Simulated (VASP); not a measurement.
# Mg (P6_3/mmc) in VASP: notebook

Runs on Mg. Level: PBEsol. Tasks: single point.

Everything below comes from runs of VASP 6.6.1. Logs are shortened: lines on timing, memory, paths and dates and some standing lists are left out, and cuts for length are marked.

### Step 1. The cell of the first run

Symmetry: P6_3/mmc, No. 194, hexagonal system. Conventional cell: a = 2.591 Å, b = 2.591 Å, c = 4.191 Å, α = 90.00°, β = 90.00°, γ = 120.00°. Within 3.4 Å of Mg (site symmetry -6m2) lie 12 Mg at 2.57 to 2.59 Å.

### Step 2. Single point, PBEsol

Input file INCAR:

```
SYSTEM = Mg
  ALGO = Normal
  EDIFF = 1E-6
  ENCUT = 520
  GGA = PS
  ISIF = 2
  ISMEAR = 0
  LASPH = .True.
  LCHARG = .False.
  LREAL = .False.
  LWAVE = .False.
  NBANDS = 9
  NELM = 60
  PREC = Accurate
  SIGMA = 0.1
```

Input file KPOINTS:

```
k-points
0
Gamma
  18 18 10
  0 0 0
```

Input file POSCAR:

```
Mg
1.0
    2.5910027770      0.0000000000      0.0000000000
   -1.2955013885      2.2438742262      0.0000000000
    0.0000000000      0.0000000000      4.1906685364
Mg
2
Direct
    0.3333333333      0.6666666667      0.2500000000
    0.6666666667      0.3333333333      0.7500000000
```

Potentials or basis: VASP PAW PBE potentials, release 64 (Mg).

The run is started by

```sh
$ cat potpaw_PBE.64/Mg/POTCAR > POTCAR
$ mpirun -np 1 vasp_std > vasp.out
```

OUTCAR:

```text
SYSTEM = Mg
   EDIFF = 1E-6
   ENCUT = 520
   GGA = PS
   ISIF = 2
   ISMEAR = 0
   LASPH = .True.
   LREAL = .False.
   NELM = 60
   PREC = Accurate

 ion  position               nearest neighbor table
   1  0.333  0.667  0.250-   2 2.57   2 2.57   2 2.57   2 2.57   2 2.57   2 2.57   2 3.65   2 3.65
                             2 3.65   2 3.65   2 3.65   2 3.65
   2  0.667  0.333  0.750-   1 2.57   1 2.57   1 2.57   1 2.57   1 2.57   1 2.57   1 3.65   1 3.65
                             1 3.65   1 3.65   1 3.65   1 3.65

  LATTYP: Found a hexagonal cell.
 ALAT       =     2.5910027770
 C/A-ratio  =     1.6173925299

  Lattice vectors:

 A1 = (   2.5910027770,   0.0000000000,   0.0000000000)
 A2 = (  -1.2955013885,   2.2438742262,   0.0000000000)
 A3 = (   0.0000000000,   0.0000000000,   4.1906685364)

Analysis of symmetry for initial positions (statically):
=====================================================================
 Subroutine PRICEL returns:
 Original cell was already a primitive cell.

 Routine SETGRP: Setting up the symmetry group for a
 hexagonal supercell.

 Subroutine GETGRP returns: Found 24 space group operations
 (whereof 12 operations were pure point group operations)
 out of a pool of 24 trial point group operations.

The static configuration has the point symmetry D_3d.
 The point group associated with its full space group is D_6h.

Analysis of symmetry for dynamics (positions and initial velocities):
=====================================================================
 Subroutine PRICEL returns:
 Original cell was already a primitive cell.

 Routine SETGRP: Setting up the symmetry group for a
 hexagonal supercell.

 Subroutine GETGRP returns: Found 24 space group operations
 (whereof 12 operations were pure point group operations)
 out of a pool of 24 trial point group operations.

The dynamic configuration has the point symmetry D_3d.
 The point group associated with its full space group is D_6h.

 Subroutine INISYM returns: Found 24 space group operations
 (whereof 12 operations are pure point group operations),
 and found     1 'primitive' translations

----------------------------------------------------------------------------------------

                                     Primitive cell

  volume of cell :      24.3641

  direct lattice vectors                    reciprocal lattice vectors
     2.591002777  0.000000000  0.000000000     0.385950956  0.222828889  0.000000000
    -1.295501388  2.243874226  0.000000000     0.000000000  0.445657777  0.000000000
     0.000000000  0.000000000  4.190668536     0.000000000  0.000000000  0.238625411

  length of vectors
     2.591002777  2.591002777  4.190668536     0.445657777  0.445657777  0.238625411

  position of ions in fractional coordinates (direct lattice)
     0.333333333  0.666666667  0.250000000
     0.666666667  0.333333333  0.750000000

  ion indices of the primitive-cell ions
   primitive index   ion index
                 1           1
                 2           2

----------------------------------------------------------------------------------------

 KPOINTS: k-points

Automatic generation of k-mesh.
 Grid dimensions read from file:
 generate k-points for:   18   18   10

 Generating k-lattice:

  Cartesian coordinates                     Fractional coordinates (reciprocal lattice)
     0.021441720  0.012379383  0.000000000     0.055555556  0.000000000  0.000000000
     0.000000000  0.024758765  0.000000000     0.000000000  0.055555556  0.000000000
     0.000000000  0.000000000  0.023862541     0.000000000  0.000000000  0.100000000

  Length of vectors
     0.024758765  0.024758765  0.023862541

  Shift w.r.t. Gamma in fractional coordinates (k-lattice)
     0.000000000  0.000000000  0.000000000

 Subroutine IBZKPT returns following result:
 ===========================================

 Found    222 irreducible k-points:

 Following reciprocal coordinates:
            Coordinates               Weight
  0.000000  0.000000  0.000000      1.000000
  0.055556  0.000000  0.000000      6.000000
  0.111111  0.000000  0.000000      6.000000
  0.166667  0.000000  0.000000      6.000000
  0.222222  0.000000  0.000000      6.000000
  0.277778  0.000000  0.000000      6.000000
[... 16 lines left out ...]
  0.333333  0.111111  0.000000     12.000000
  0.388889  0.111111  0.000000     12.000000
 [... further k-points ...]
   k-points           NKPTS =    222   k-points in BZ     NKDIM =    222   number of bands    NBANDS=      9
   number of dos      NEDOS =    301   number of ions     NIONS =      2
   total plane-waves  NPLWV =  12800
   dimension x,y,z NGX =    20 NGY =   20 NGZ =   32
   dimension x,y,z NGXF=    40 NGYF=   40 NGZF=   64
   ions per type =               2
   NGX,Y,Z   is equivalent  to a cutoff of  12.83, 12.83, 12.69 a.u.
   NGXF,Y,Z  is equivalent  to a cutoff of  25.67, 25.67, 25.39 a.u.
 SYSTEM =  Mg
   PREC   = accura    normal or accurate (medium, high low for compatibility)
   ISTART =      0    job   : 0-new  1-cont  2-samecut
   ICHARG =      2    charge: 1-file 2-atom 10-const
   ISPIN  =      1    spin polarized calculation?
   LNONCOLLINEAR =      F non collinear calculations
   LSORBIT =      F    spin-orbit coupling
   LASPH  =      T    aspherical Exc in radial PAW
   ENCUT  =  520.0 eV  38.22 Ry    6.18 a.u.   4.82  4.82  7.79*2*pi/ulx,y,z
   NELM   =     60;   NELMIN=  2; NELMDL= -5     # of ELM steps
   EDIFF  = 0.1E-05   stopping-criterion for ELM
   LREAL  =      F    real-space projection
   EDIFFG = 0.1E-04   stopping-criterion for IOM
   NSW    =      0    number of steps for IOM
   IBRION =     -1    ionic relax: 0-MD 1-quasi-New 2-CG
   NFREE  =      0    steps in history (QN), initial steepest desc. (CG)
   ISIF   =      2    stress and relaxation
   ISYM   =      2    0-nonsym 1-usesym 2-fastsym
   POTIM  = 0.5000    time-step for ionic-motion
   TEBEG  =    0.0;   TEEND  =   0.0 temperature during run
   PSTRESS=    0.0 pullay stress
   NELECT =       4.0000    total number of electrons
   NUPDOWN=      -1.0000    fix difference up-down
   EMIN   =  10.00;   EMAX   =-10.00  energy-range for DOS
   EFERMI =   0.00;   METHOD = LEGACY
   ISMEAR =     0;   SIGMA  =   0.10  broadening in eV -4-tet -1-fermi 0-gaus
   EFERMI_NEDOS =   21; number of points for ismear=-14 and -15
   IALGO  =     38    algorithm
   IMIX   =      4    mixing-type and parameters
     AMIX     =   0.40;   BMIX     =  1.00
     AMIX_MAG =   1.60;   BMIX_MAG =  1.00
  volume/ion in A,a.u.               =      12.18        82.21
  Fermi-wavevector in a.u.,A,eV,Ry     =   0.896420  1.693988 10.933220  0.803569
  Thomas-Fermi vector in A             =   2.018876
   LORBIT       =      0    0 simple, 1 ext, 2 COOP (PROOUT), +10 PAW based schemes
   GGA     = PS    functional components
   LHFCALC =     F    Hartree Fock is set to
   AEXX    =    0.0000 exact exchange contribution
   IVDW    =     0    specifies the selected vdW correction
   LEPSILON=     F    determine dielectric tensor
   LRPA    =     F    only Hartree local field effects (RPA)
 non-spin polarized calculation
 Gauss-broadening in eV      SIGMA  =   0.10
  energy-cutoff  :      520.00
  volume of cell :       24.36
 maximum number of plane-waves:       672
 NGX is ok and might be reduce to    20

 number of electron       4.0000000 magnetization

 Free energy of the ion-electron system (eV)
  ---------------------------------------------------
  ext. energy  EPLUGINS =         0.00000000
  ---------------------------------------------------
  free energy    TOTEN  =        -0.46296381 eV

  energy without entropy =       -0.46045404  energy(sigma->0) =       -0.46170892

 E-fermi :   6.9441     XC(G=0): -10.7964

 val. band max:        6.9429769149   @ k =   0.3333   0.0000   0.0000
 cond. band min:       6.9675436173   @ k =   0.4444   0.0556   0.5000
 fundamental gap:      0.0245667024
 Fermi energy:         6.9441046920

 k-point     1 :       0.0000    0.0000    0.0000
  band No.  band energies     occupation
      1      -3.1673      2.00000
      2       4.2538      2.00000
      3       5.7178      2.00000
      4      21.8970      0.00000
      5      21.8970      0.00000
      6      22.9729      0.00000
      7      23.5343      0.00000
      8      23.5343      0.00000
      9      27.1380      0.00000

 k-point     2 :       0.0556    0.0000    0.0000
  band No.  band energies     occupation
      1      -3.0738      2.00000
      2       4.3276      2.00000
      3       5.8030      2.00000
      4      20.2464      0.00000
      5      21.4671      0.00000
      6      22.6603      0.00000
      7      24.0274      0.00000
      8      24.0512      0.00000
      9      26.5209      0.00000

 k-point     3 :       0.1111    0.0000    0.0000
  band No.  band energies     occupation
      1      -2.7944      2.00000
      2       4.5491      2.00000
      3       6.0547      2.00000
      4      17.9798      0.00000
      5      20.7381      0.00000
      6      21.2289      0.00000
      7      24.2499      0.00000
      8      24.7000      0.00000
      9      24.9149      0.00000

 k-point     4 :       0.1667    0.0000    0.0000
  band No.  band energies     occupation
      1      -2.3322      2.00000
      2       4.9195      2.00000
      3       6.4590      2.00000
      4      15.7286      0.00000
      5      19.7418      0.00000
      6      20.0374      0.00000
      7      21.8866      0.00000
      8      24.9798      0.00000
      9      25.1064      0.00000
[... 205 lines left out ...]
 k-point    22 :       0.2778    0.1111    0.0000
  band No.  band energies     occupation
      1       0.3524      2.00000
      2       7.1718      0.00128
      3       7.9505      0.00000
      4      10.3477      0.00000
      5      14.1256      0.00000
      6      15.6909      0.00000
      7      19.2709      0.00000
      8      19.9489      0.00000
      9      24.0047      0.00000

 k-point    23 :       0.3333    0.1111    0.0000
  band No.  band energies     occupation
      1       1.4689      2.00000
      2       7.0762      0.06183
      3       8.1584      0.00000
      4      10.2358      0.00000
      5      13.5035      0.00000
      6      13.8671      0.00000
      7      18.3318      0.00000
      8      19.5341      0.00000
      9      23.8408      0.00000

 k-point    24 :       0.3889    0.1111    0.0000
  band No.  band energies     occupation
      1       2.7141      2.00000
      2       5.6447      2.00000
      3       9.2898      0.00000
      4      10.7196      0.00000
      5      12.2303      0.00000
      6      12.9993      0.00000
      7      17.6813      0.00000
      8      19.2858      0.00000
      9      23.7244      0.00000

 [... further k-points ...]

------------------------ aborting loop because EDIFF is reached ----------------------------------------

  FORCE on cell =-STRESS in cart. coord.  units (eV):
  Direction    XX          YY          ZZ          XY          YZ          ZX
  --------------------------------------------------------------------------------------
  -------------------------------------------------------------------------------------
  Total       11.6921340     11.6921340     11.6942714      0.0000000     -0.0000000      0.0000000
  in kB      768.8731023    768.8731024    769.0136564      0.0000000     -0.0000000      0.0000000
  external PRESSURE =     768.9199537 kB  Pullay stress =       0.0000000 kB

 VOLUME and BASIS-vectors are now :
 -----------------------------------------------------------------------------
  energy-cutoff  :      520.00
  volume of cell :       24.36
      direct lattice vectors                 reciprocal lattice vectors
     2.591002777  0.000000000  0.000000000     0.385950956  0.222828889  0.000000000
    -1.295501388  2.243874226  0.000000000     0.000000000  0.445657777  0.000000000
     0.000000000  0.000000000  4.190668536     0.000000000  0.000000000  0.238625411

 POSITION                                       TOTAL-FORCE (eV/Angst)
 -----------------------------------------------------------------------------------
     -0.00000      1.49592      1.04767        -0.000000     -0.000000      0.000000
      1.29550      0.74796      3.14300         0.000000      0.000000      0.000000
 -----------------------------------------------------------------------------------
    total drift:                                0.000000     -0.000000      0.000000

  FREE ENERGIE OF THE ION-ELECTRON SYSTEM (eV)
  ---------------------------------------------------
  free  energy   TOTEN  =        -0.4629638060 eV

  energy  without entropy=       -0.4604540399  energy(sigma->0) =       -0.46170892
```

It took 44 s on 1 thread of Intel Xeon Platinum 8259CL at 2.50GHz (Skylake/Cascade Lake), shared host; peak memory 0.17 GiB.

Results:

```yaml
Free_energy: -0.4630 eV
Pressure: 76.9 GPa
Band_gap_on_the_k_mesh: zero (bands 2 and 3 overlap by 2.19 eV)
```

Levels at points of the mesh, in eV from the Fermi level:
```
           k point  band 1  band 2  band 3  band 4  band 5  band 6
(0.00, 0.00, 0.00)  -10.11   -2.69   -1.23   14.95   14.95   16.03
(0.50, 0.00, 0.00)   -3.36   -2.74    3.06    3.93    4.94    5.64
(0.00, 0.00, 0.50)   -7.98   -7.98    7.22    7.22   15.78   15.78
(0.50, 0.00, 0.50)   -1.79   -1.79   -0.35   -0.35   10.23   10.23
```

Caveat: the cell stands under pressure; the PAW data sets were made with another functional, which shifts forces and pressure a little.

### Step 3. Single point, PBEsol

This run uses another cell than the first one, of 13.59 Å³/atom.

Input file INCAR:

```
  PREC = Accurate
  ENCUT = 520
  EDIFF = 1E-6
  ISMEAR = 0
  SIGMA = 0.1
  LREAL = F
  LASPH = T
  NELM = 60
  ALGO = Normal
  ISIF = 2
  LWAVE = F
  LCHARG = F
  GGA = PS
  NBANDS = 9
```

Input file KPOINTS:

```
regular mesh
0
Gamma
  15 15 8
```

Input file POSCAR:

```
Mg
1.0
    2.6931610301      0.0000000000      0.0000000000
   -1.3465805151      2.3323458686      0.0000000000
    0.0000000000      0.0000000000      4.3286452126
Mg
2
Direct
    0.3333333333      0.6666666667      0.2500000000
    0.6666666667      0.3333333333      0.7500000000
```

Potentials or basis: VASP PAW PBE potentials, release 64 (Mg).

The run is started by

```sh
$ cat potpaw_PBE.64/Mg/POTCAR > POTCAR
$ mpirun -np 1 vasp_std > vasp.out
```

Wall time 21 s (1 thread of Intel Xeon (Emerald Rapids), shared host); peak memory 0.16 GiB.

The run converged. Its results:

| Item | Value |
| --- | --- |
| Free energy | -1.5790 eV |
| Pressure | 51.1 GPa |
| Band gap on the k mesh | zero (bands 2 and 3 overlap by 2.16 eV) |

Levels at points of the mesh, in eV from the Fermi level:
```tsv
k point	band 1	band 2	band 3	band 4	band 5
(0.00, 0.00, 0.00)	-9.50	-2.47	-1.15	14.10	14.10
(0.00, 0.00, 0.50)	-7.51	-7.51	6.95	6.95	14.92
```

Caveat: the cell stands under pressure; the PAW data sets were made with another functional, which shifts forces and pressure a little.

### Step 4. Single point, PBEsol

This run uses another cell than the first one, of 11.20 Å³/atom.

Input file INCAR:

```
ALGO = Normal
EDIFF = 1E-6
ENCUT = 520
GGA = PS
ISIF = 2
ISMEAR = 0
LASPH = True
LCHARG = False
LREAL = False
LWAVE = False
NBANDS = 9
NELM = 100
PREC = Accurate
SIGMA = 0.1
```

Input file KPOINTS:

```
k-points
0
Gamma
  18 18 10
```

Input file POSCAR:

```
Mg
1.0
    2.5183103536      0.0000000000      0.0000000000
   -1.2591551768      2.1809207408      0.0000000000
    0.0000000000      0.0000000000      4.0782861576
Mg
2
Direct
    0.3333333333      0.6666666667      0.2500000000
    0.6666666667      0.3333333333      0.7500000000
```

The run is started by

```sh
$ cat potpaw_PBE.64/Mg/POTCAR > POTCAR
$ mpirun -np 1 vasp_std > vasp.out
```

Wall time 28 s (1 thread of Intel Xeon 8481C, shared host); peak memory 0.17 GiB.

Results (log left out):

```
Free energy            : 0.6312 eV
Pressure               : 102.8 GPa
Band gap on the k mesh : zero (bands 2 and 3 overlap by 2.22 eV)
```

Levels at points of the mesh, in eV from the Fermi level:
```tsv
k point	band 1	band 2	band 3	band 4	band 5
(0.00, 0.00, 0.00)	-10.58	-2.81	-1.25	15.58	15.58
(0.50, 0.00, 0.00)	-3.50	-2.79	3.02	4.16	5.04
(0.00, 0.00, 0.50)	-8.34	-8.34	7.51	7.51	16.41
(0.50, 0.00, 0.50)	-1.85	-1.85	-0.35	-0.35	10.53
```

Caveat: the cell stands under pressure; the PAW data sets were made with another functional, which shifts forces and pressure a little.

(Continued in part 2 of 2.)

The gap in the log of VASP goes by the Fermi energy; the results here count the filled bands.